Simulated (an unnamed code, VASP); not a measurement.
# One calculation of Ga4AsN3, two programs

Contents of INCAR:

```
PREC = Accurate
ENCUT = 520
EDIFF = 1E-6
ISMEAR = -1
SIGMA = 0.02
LREAL = F
LASPH = T
NELM = 60
ALGO = Normal
ISIF = 2
LWAVE = F
LCHARG = T
GGA = PE
LELF = T
LVHAR = T
NBANDS = 46
```

Contents of KPOINTS:

```
regular mesh
0
Gamma
  6 8 4
```

The input POSCAR:

```
Ga4AsN3
1.0
    5.5371250294      0.0000000000      0.0224769228
    0.0000000000      3.3705318533      0.0000000000
    0.0239100461      0.0000000000      5.9103148649
N As Ga
3 1 4
Direct
   -0.0048848751      0.0000000000      0.3185820790
    0.0022018025      0.5000000000      0.8483051340
    0.4938391706      0.5000000000      0.1696313031
    0.5101639843      0.0000000000      0.6583426892
    0.3537653183      0.0000000000      0.2952199472
    0.3510135546      0.5000000000      0.8752864309
    0.8599141428      0.5000000000      0.1669402425
    0.9339869019      0.0000000000      0.6676921741
```

Input for the unnamed code:

```yaml
crystal:
  lattice:
    - [5.5371250294, 0.0, 0.0224769228]
    - [0.0, 3.3705318533, 0.0]
    - [0.0239100461, 0.0, 5.9103148649]
  atoms:
    - { symbol: "N", position: [-0.0048848751, 0.0, 0.318582079] }
    - { symbol: "N", position: [0.0022018025, 0.5, 0.848305134] }
    - { symbol: "N", position: [0.4938391706, 0.5, 0.1696313031] }
    - { symbol: As, position: [0.5101639843, 0.0, 0.6583426892] }
    - { symbol: Ga, position: [0.3537653183, 0.0, 0.2952199472] }
    - { symbol: Ga, position: [0.3510135546, 0.5, 0.8752864309] }
    - { symbol: Ga, position: [0.8599141428, 0.5, 0.1669402425] }
    - { symbol: Ga, position: [0.9339869019, 0.0, 0.6676921741] }
kpoints:
  mp_grid: { grid: [6, 8, 4] }
  band_path:
    path:
      - [0.0, 0.0, 0.0]
      - [-2.257413511454e-34, -0.5, -3.351029941619e-18]
      - [2.075062610351e-20, -0.5, -0.5]
      - [2.075062610351e-20, 8.776879113636e-20, -0.5]
      - [0.0, 0.0, 0.0]
      - [-0.5, -1.321180126032e-18, -0.5]
      - [-0.5, -0.5, -0.5]
      - [-2.257413511454e-34, -0.5, -3.351029941619e-18]
      - [-0.5, -0.5, -2.272292093234e-17]
      - [-0.5, -1.408948917169e-18, -1.971069410771e-17]
      - [0.0, 0.0, 0.0]
    npoints: 10
hamiltonian:
  xc: pbe
scf:
  occupations: { method: fermi_dirac, width: 0.02 }
  n_extra_bands: 6
output:
  forces: true
  stress: true
  eigenvalues: true
  write_density: true
  write_potential: true
  elf: true
  volumetric_format: npy
```

Alike in both runs: task single point; functional PBE; k mesh 6 × 8 × 4; occupations fermi-dirac, width 0.02 eV; no spin polarisation.

|  | VASP | unnamed code |
| --- | --- | --- |
| version | VASP 6.6.1 | unnamed code |
| potentials or method | VASP PAW PBE potentials, release 64 (N, As, Ga_d) | plane waves, PAW |
| plane-wave cutoff (eV) | 520 | 420 |
| valence electrons in the cell | 72 | 82 |

|  | VASP | unnamed code | unnamed code less VASP |
| --- | --- | --- | --- |
| pressure (GPa) | 5.2 | 4.9 | -0.23 |
| traceless stress, the component that is largest in VASP (GPa) | -0.47 | -0.47 | +0.001 |
| rms of the force components (eV/Å) | 0.074 | 0.072 | -0.0026 |

Atom by atom the forces differ by 0.007 eV/Å (rms over components). VASP's potentials hold 72 valence electrons a cell and the unnamed code's 82, so a difference there can come from the potentials and not from the codes.

Cost of the runs:

|  | unnamed code | VASP |
| --- | --- | --- |
| wall time | 22 s | not given |
| run on | 4 threads | 1 core |
| processor | AMD EPYC 7R43 (Zen 3) | Intel Xeon Platinum 8259CL (Skylake/Cascade Lake) |
| launch command | `dft run input.yaml --threads 4 --pin off --max-ram 6451MiB --backend cpu --events-out ev --progress --plain --runs-dir out` | `mpirun -np 1 vasp_std > vasp.out` |

Each time is that of a single run on a host shared with other jobs, which can slow it. A run may also have computed things that aren't shown. The unnamed code was a development build. These times show the scale of the cost.
